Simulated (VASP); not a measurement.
## ZnSe: single point with LDA

Crystal: ZnSe.

```
Zn Se
1.0
     0.00000    2.83010    2.83010
     2.83010    0.00000    2.83010
     2.83010    2.83010    0.00000
Zn Se
1 1
Direct
  0.00911 0.99089 0.99089
  0.74246 0.75754 0.75754
```

This cell differs from its parent crystal: atoms displaced along a vibrational mode, the cell strained.

```yaml
Program: VASP 6.6.1
Task: single point
Functional: LDA
Potentials_or_basis: VASP PAW LDA potentials, release 64 (Zn, Se)
Cutoff: 500 eV
k_mesh: 8 × 8 × 8
Occupations: gaussian, width 0.05 eV
Spin: no spin polarisation
Dipole_correction: no
Further_INCAR_settings: ALGO = Normal; EDIFF = 1e-06; NBANDS = 16
```

```json
{"Pressure": "-2.6 GPa", "Largest force": "0.503 eV/Å", "Band gap on the k mesh": "0.99 eV"}
```

Forces in eV/Å, atoms in the order of the input:
```
Zn   0.503  0.000  0.000
Se  -0.503  0.000  0.000
```

Stress tensor (GPa, compression positive):
```
-2.78  0.00  0.00
 0.00 -2.57  1.58
 0.00  1.58 -2.57
```

Levels at points of the mesh, in eV from the valence-band top:
```tsv
k point	band 6	band 7	band 8	band 9	band 10	band 11	band 12	band 13
(0.00, 0.00, 0.00)	-6.44	-0.23	-0.09	0.00	0.99	5.55	5.60	5.71
(0.50, 0.00, 0.00)	-6.29	-5.53	-1.12	-0.86	2.38	6.02	6.48	8.32
(0.00, 0.50, 0.00)	-6.27	-5.28	-1.10	-0.83	2.19	5.90	6.36	8.20
(0.50, 0.50, 0.00)	-6.26	-4.95	-2.31	-2.30	2.69	3.22	10.44	11.03
(0.00, 0.50, 0.50)	-6.26	-4.93	-2.37	-2.26	2.63	3.29	10.43	10.85
```

Run time: 51 s on 1 thread of Intel(R) Xeon(R) Platinum 8259CL CPU @ 2.50GHz (Skylake/Cascade Lake), with other jobs on the host, peak memory 0.19 GiB.

Caveat: the cell differs from its parent crystal (atoms displaced along a vibrational mode, the cell strained).
